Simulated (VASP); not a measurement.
# NbC (Fm-3m) in VASP: notebook

NbC is run at these levels: PBE, RPBE+D3(BJ); tasks: single point.

Program: VASP 6.6.1. These are calculated values, not measurements. Logs are shortened: lines on timing, memory, paths and dates and some standing lists are left out, and cuts for length are marked.

## (1) The cell of the first run

Symmetry: Fm-3m, No. 225, cubic system. The conventional cell has a = 4.469 Å, b = 4.469 Å, c = 4.469 Å, α = 90.00°, β = 90.00°, γ = 90.00°. Within 3.0 Å of Nb (site symmetry m-3m) lie 6 C at 2.23 Å. C (site symmetry m-3m) has 6 Nb at 2.23 Å within 3.0 Å.

## (2) Single point, PBE

INCAR

```
SYSTEM = NbC
ALGO = Normal
EDIFF = 1E-6
ENCUT = 600
GGA = PE
GGA_COMPAT = .FALSE.
ISIF = 2
ISMEAR = 0
LASPH = .TRUE.
LCHARG = .FALSE.
LREAL = .FALSE.
LWAVE = .FALSE.
NBANDS = 16
NELM = 120
PREC = Accurate
SIGMA = 0.015
```

KPOINTS

```
k-points
0
G
  10 10 10
  0 0 0
```

POSCAR

```
NbC
1.0
    0.0000000000      2.2345500000      2.2345500000
    2.2345500000      0.0000000000      2.2345500000
    2.2345500000      2.2345500000      0.0000000000
Nb C
1 1
Direct
    0.0000000000      0.0000000000      0.0000000000
    0.5000000000      0.5000000000      0.5000000000
```

Potentials or basis: VASP PAW PBE potentials, release 64 (Nb_sv, C).

Command:

```bash
$ cat potpaw_PBE.64/Nb_sv/POTCAR potpaw_PBE.64/C/POTCAR > POTCAR
$ mpirun -np 1 vasp_std > vasp.out
```

OUTCAR:

```text
SYSTEM = NbC
   EDIFF = 1E-6
   ENCUT = 600
   GGA = PE
   ISIF = 2
   ISMEAR = 0
   LASPH = .TRUE.
   LREAL = .FALSE.
   NELM = 120
   PREC = Accurate

 ion  position               nearest neighbor table
   1  0.000  0.000  0.000-   2 2.23   2 2.23   2 2.23   2 2.23   2 2.23   2 2.23
   2  0.500  0.500  0.500-   1 2.23   1 2.23   1 2.23   1 2.23   1 2.23   1 2.23

  LATTYP: Found a face centered cubic cell.
 ALAT       =     4.4691000000

  Lattice vectors:

 A1 = (   0.0000000000,   2.2345500000,   2.2345500000)
 A2 = (   2.2345500000,   0.0000000000,   2.2345500000)
 A3 = (   2.2345500000,   2.2345500000,   0.0000000000)

Analysis of symmetry for initial positions (statically):
=====================================================================
 Subroutine PRICEL returns:
 Original cell was already a primitive cell.

 Routine SETGRP: Setting up the symmetry group for a
 face centered cubic supercell.

 Subroutine GETGRP returns: Found 48 space group operations
 (whereof 48 operations were pure point group operations)
 out of a pool of 48 trial point group operations.

The static configuration has the point symmetry O_h .

Analysis of symmetry for dynamics (positions and initial velocities):
=====================================================================
 Subroutine PRICEL returns:
 Original cell was already a primitive cell.

 Routine SETGRP: Setting up the symmetry group for a
 face centered cubic supercell.

 Subroutine GETGRP returns: Found 48 space group operations
 (whereof 48 operations were pure point group operations)
 out of a pool of 48 trial point group operations.

The dynamic configuration has the point symmetry O_h .

 Subroutine INISYM returns: Found 48 space group operations
 (whereof 48 operations are pure point group operations),
 and found     1 'primitive' translations

----------------------------------------------------------------------------------------

                                     Primitive cell

  volume of cell :      22.3152

  direct lattice vectors                    reciprocal lattice vectors
     0.000000000  2.234550000  2.234550000    -0.223758699  0.223758699  0.223758699
     2.234550000  0.000000000  2.234550000     0.223758699 -0.223758699  0.223758699
     2.234550000  2.234550000  0.000000000     0.223758699  0.223758699 -0.223758699

  length of vectors
[... 80 lines left out ...]
   ENCUT  =  600.0 eV  44.10 Ry    6.64 a.u.   6.31  6.31  6.31*2*pi/ulx,y,z
   NELM   =    120;   NELMIN=  2; NELMDL= -5     # of ELM steps
   EDIFF  = 0.1E-05   stopping-criterion for ELM
   LREAL  =      F    real-space projection
   EDIFFG = 0.1E-04   stopping-criterion for IOM
   NSW    =      0    number of steps for IOM
   IBRION =     -1    ionic relax: 0-MD 1-quasi-New 2-CG
   NFREE  =      0    steps in history (QN), initial steepest desc. (CG)
   ISIF   =      2    stress and relaxation
   ISYM   =      2    0-nonsym 1-usesym 2-fastsym
   POTIM  = 0.5000    time-step for ionic-motion
   TEBEG  =    0.0;   TEEND  =   0.0 temperature during run
   PSTRESS=    0.0 pullay stress
   NELECT =      17.0000    total number of electrons
   NUPDOWN=      -1.0000    fix difference up-down
   EMIN   =  10.00;   EMAX   =-10.00  energy-range for DOS
   EFERMI =   0.00;   METHOD = LEGACY
   ISMEAR =     0;   SIGMA  =   0.01  broadening in eV -4-tet -1-fermi 0-gaus
   EFERMI_NEDOS =   21; number of points for ismear=-14 and -15
   IALGO  =     38    algorithm
   IMIX   =      4    mixing-type and parameters
     AMIX     =   0.40;   BMIX     =  1.00
     AMIX_MAG =   1.60;   BMIX_MAG =  1.00
  volume/ion in A,a.u.               =      11.16        75.30
  Fermi-wavevector in a.u.,A,eV,Ry     =   1.495172  2.825465 30.416346  2.235538
  Thomas-Fermi vector in A             =   2.607351
   LORBIT       =      0    0 simple, 1 ext, 2 COOP (PROOUT), +10 PAW based schemes
   GGA     = PE    functional components
   LHFCALC =     F    Hartree Fock is set to
   AEXX    =    0.0000 exact exchange contribution
   IVDW    =     0    specifies the selected vdW correction
   LEPSILON=     F    determine dielectric tensor
   LRPA    =     F    only Hartree local field effects (RPA)
 non-spin polarized calculation
 Gauss-broadening in eV      SIGMA  =   0.01
  energy-cutoff  :      600.00
  volume of cell :       22.32
 maximum number of plane-waves:       757
 NGX is ok and might be reduce to    28
   NGX = 13   NGY = 13   NGZ = 13

 number of electron      17.0000001 magnetization

 Free energy of the ion-electron system (eV)
  ---------------------------------------------------
  ext. energy  EPLUGINS =         0.00000000
  ---------------------------------------------------
  free energy    TOTEN  =       -20.55481621 eV

  energy without entropy =      -20.55460660  energy(sigma->0) =      -20.55471140

 E-fermi :  12.4198     XC(G=0): -13.0888

 val. band max:       12.4075905711   @ k =  -0.4000   0.4000   0.1000
 cond. band min:      12.6835497574   @ k =  -0.2000   0.2000   0.0000
 fundamental gap:      0.2759591863
 Fermi energy:        12.4197918695

 k-point     1 :       0.0000    0.0000    0.0000
  band No.  band energies     occupation
      1     -43.1833      2.00000
      2     -18.8888      2.00000
      3     -18.8888      2.00000
      4     -18.8888      2.00000
      5      -0.8689      2.00000
      6      11.2725      2.00000
[... 433 lines left out ...]
      3     -19.1331      2.00000
      4     -19.1073      2.00000
      5       0.8614      2.00000
      6       7.3785      2.00000
[... 8 lines left out ...]
     15      25.2620      0.00000
     16      27.9814      0.00000

 [... further k-points ...]

------------------------ aborting loop because EDIFF is reached ----------------------------------------

  FORCE on cell =-STRESS in cart. coord.  units (eV):
  Direction    XX          YY          ZZ          XY          YZ          ZX
  --------------------------------------------------------------------------------------
  -------------------------------------------------------------------------------------
  Total        0.3497804      0.3497804      0.3497804      0.0000000      0.0000000     -0.0000000
  in kB       25.1134151     25.1134151     25.1134151      0.0000000      0.0000000     -0.0000000
  external PRESSURE =      25.1134151 kB  Pullay stress =       0.0000000 kB

 VOLUME and BASIS-vectors are now :
 -----------------------------------------------------------------------------
  energy-cutoff  :      600.00
  volume of cell :       22.32
      direct lattice vectors                 reciprocal lattice vectors
     0.000000000  2.234550000  2.234550000    -0.223758699  0.223758699  0.223758699
     2.234550000  0.000000000  2.234550000     0.223758699 -0.223758699  0.223758699
     2.234550000  2.234550000  0.000000000     0.223758699  0.223758699 -0.223758699

 POSITION                                       TOTAL-FORCE (eV/Angst)
 -----------------------------------------------------------------------------------
      0.00000      0.00000      0.00000        -0.000000      0.000000      0.000000
      2.23455      2.23455      2.23455         0.000000     -0.000000     -0.000000
 -----------------------------------------------------------------------------------
    total drift:                               -0.000000      0.000000      0.000000

  FREE ENERGIE OF THE ION-ELECTRON SYSTEM (eV)
  ---------------------------------------------------
  free  energy   TOTEN  =       -20.5548162066 eV

  energy  without entropy=      -20.5546065995  energy(sigma->0) =      -20.55471140
```

stdout:

```text
POSCAR found type information on POSCAR NbC
 POSCAR found :  2 types and       2 ions
 scaLAPACK will be used
 LDA part: xc-table for (Slater+PW92), standard interpolation
 POSCAR, INCAR and KPOINTS ok, starting setup
 FFT: planning ... GRIDC
 FFT: planning ... GRID_SOFT
 FFT: planning ... GRID
 WAVECAR not read
 entering main loop
```

It took 21 s on 1 thread of Intel Xeon Platinum 8259CL at 2.50GHz (Skylake/Cascade Lake), shared host; peak memory 0.17 GiB.

What came out:

```yaml
Free_energy: -20.5548 eV
Pressure: 2.5 GPa
Band_gap_on_the_k_mesh: zero (an odd number of electrons rules out a gap without spin polarisation)
```

## (3) Single point, RPBE+D3(BJ)

This run uses another cell than the first one, of 9.97 Å³/atom.

INCAR

```
SYSTEM = NbC
  PREC = Accurate
  ENCUT = 600
  EDIFF = 1E-6
  ISMEAR = -1
  SIGMA = 0.05
  LREAL = .False.
  LASPH = .True.
  NELM = 120
  ALGO = Normal
  ISIF = 2
  LWAVE = .False.
  LCHARG = .False.
  GGA = RP
  IVDW = 12
  NBANDS = 16
  GGA_COMPAT = .False.
```

KPOINTS

```
Automatic mesh
0
Gamma
  10 10 10
  0 0 0
```

POSCAR

```
NbC
1.0
    0.0000000000      2.1522074609      2.1522074609
    2.1522074609      0.0000000000      2.1522074609
    2.1522074609      2.1522074609      0.0000000000
Nb C
1 1
Direct
    0.0000000000      0.0000000000      0.0000000000
    0.5000000000      0.5000000000      0.5000000000
```

Potentials or basis: VASP PAW PBE potentials, release 64 (Nb_sv, C).

Command:

```bash
$ cat potpaw_PBE.64/Nb_sv/POTCAR potpaw_PBE.64/C/POTCAR > POTCAR
$ mpirun -np 1 vasp_std > vasp.out
```

Wall time 8.7 s (1 thread of Intel Xeon Platinum 8375C at 2.90GHz (Ice Lake), shared host); peak memory 0.16 GiB.

Results (log left out):

```
Free energy                : -25.0880 eV
Pressure                   : -1.0 GPa
Band gap on the k mesh     : zero (an odd number of electrons rules out a gap without spin polarisation)
Dispersion energy per atom : -2.970 eV
```

Levels at points of the mesh, in eV from the Fermi level:
| k point | band 5 | band 6 | band 7 | band 8 | band 9 | band 10 | band 11 | band 12 | band 13 | band 14 |
| --- | --- | --- | --- | --- | --- | --- | --- | --- | --- | --- |
| (0.00, 0.00, 0.00) | -14.02 | -1.46 | -1.46 | -1.46 | -0.25 | -0.25 | -0.25 | 0.50 | 0.50 | 9.04 |
| (0.50, 0.00, 0.00) | -9.70 | -8.20 | -5.69 | -5.69 | 2.62 | 2.62 | 4.29 | 6.15 | 10.34 | 10.34 |
| (0.50, 0.50, 0.00) | -12.83 | -4.77 | -3.72 | -1.24 | -1.24 | 2.44 | 3.93 | 3.93 | 7.94 | 11.71 |

Caveat: the PAW data sets were made with another functional, which shifts forces and pressure a little.
